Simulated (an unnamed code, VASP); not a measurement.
**Two plane-wave programs on Sn2TeAs2**

Contents of INCAR:

```
SYSTEM = Sn2TeAs2
ALGO = Normal
EDIFF = 1E-7
EDIFFG = -0.04
ENCUT = 600
GGA = PE
IBRION = 2
ISIF = 3
ISMEAR = 0
LASPH = .TRUE.
LCHARG = .FALSE.
LREAL = .FALSE.
LWAVE = .FALSE.
NELM = 80
NSW = 90
PREC = Accurate
SIGMA = 0.1
```

The input KPOINTS:

```
k-points
0
G
  6 6 2
  0 0 0
```

The input POSCAR:

```
Sn2TeAs2
1.0
    4.8019155800      0.0000000000      0.0000000000
   -2.4009577900      4.1585808800      0.0000000000
    0.0000000000      0.0000000000      8.5248690900
Sn Te As
2 1 2
Direct
    0.6666666700      0.3333333300      0.7219373600
    0.3333333300      0.6666666700      0.2780626400
    0.0000000000      0.0000000000      0.0000000000
    0.6666666700      0.3333333300      0.3759044400
    0.3333333300      0.6666666700      0.6240955600
```

Input for the unnamed code:

```yaml
crystal:
  lattice:
    - [4.80191558, 0.0, 0.0]
    - [-2.40095779, 4.15858088, 0.0]
    - [0.0, 0.0, 8.52486909]
  atoms:
    - { symbol: Sn, position: [0.66666667, 0.33333333, 0.72193736] }
    - { symbol: Sn, position: [0.33333333, 0.66666667, 0.27806264] }
    - { symbol: Te, position: [0.0, 0.0, 0.0] }
    - { symbol: As, position: [0.66666667, 0.33333333, 0.37590444] }
    - { symbol: As, position: [0.33333333, 0.66666667, 0.62409556] }
basis:
  ecutwfc: 420
kpoints:
  mp_grid: { grid: [6, 6, 2] }
hamiltonian:
  xc: pbe
scf:
  occupations: { method: gaussian, width: 0.1 }
  lower_state_search: "off"
output:
  forces: true
  stress: true
  eigenvalues: true
relax:
  adjacent_minimum: "off"
  f_tol: 0.04
  max_steps: 70
  cell: { stress_tol: 0.4 }
```

Change from the starting cell: species swapped into the SrAl2Si2 type (P-3m1, No. 164).

Alike in both runs: task relaxation of cell and atoms; functional PBE; k mesh 6 × 6 × 2; occupations gaussian, width 0.1 eV; no spin polarisation.

```csv
,VASP,unnamed code
version,VASP 6.6.1,unnamed code
potentials or method,"VASP PAW PBE potentials, release 64 (Sn_d, Te, As), cutoff 600 eV","scalar-relativistic, plane waves, PAW"
valence electrons in the cell,44,74
```

```csv
,VASP,unnamed code,unnamed code less VASP
"gap on the k mesh at the Fermi level, each at its own relaxed structure (eV)",none,none,-
relaxed volume (Å³/atom),26.86,26.75,-0.103
relaxed length of the cell vector where the two differ most in proportion (Å),9.434,9.402,-0.0325
```

A gap of «none» marks a metal or a gap that the smearing closes. VASP's potentials hold 44 valence electrons a cell and the unnamed code's 74, so a difference there can come from the potentials and not from the codes.

The k mesh is coarse, so the values compare programs but aren't converged. Spin-orbit coupling is off throughout. Noted on VASP's run: the volume moved by over 15 %.

How long it took:

- unnamed code: 76 s of wall time on 1 thread of an Arm Neoverse V1, started by `dft run input.yaml --threads 1 --pin off --max-ram 2560MiB --backend cpu --events-out ev --progress --plain --runs-dir out`.

Each run was timed once on a host shared with other jobs, which can slow it. The unnamed code's time covers its whole relaxation, of 10 steps. The unnamed code was a development build. These times show the scale of the cost.
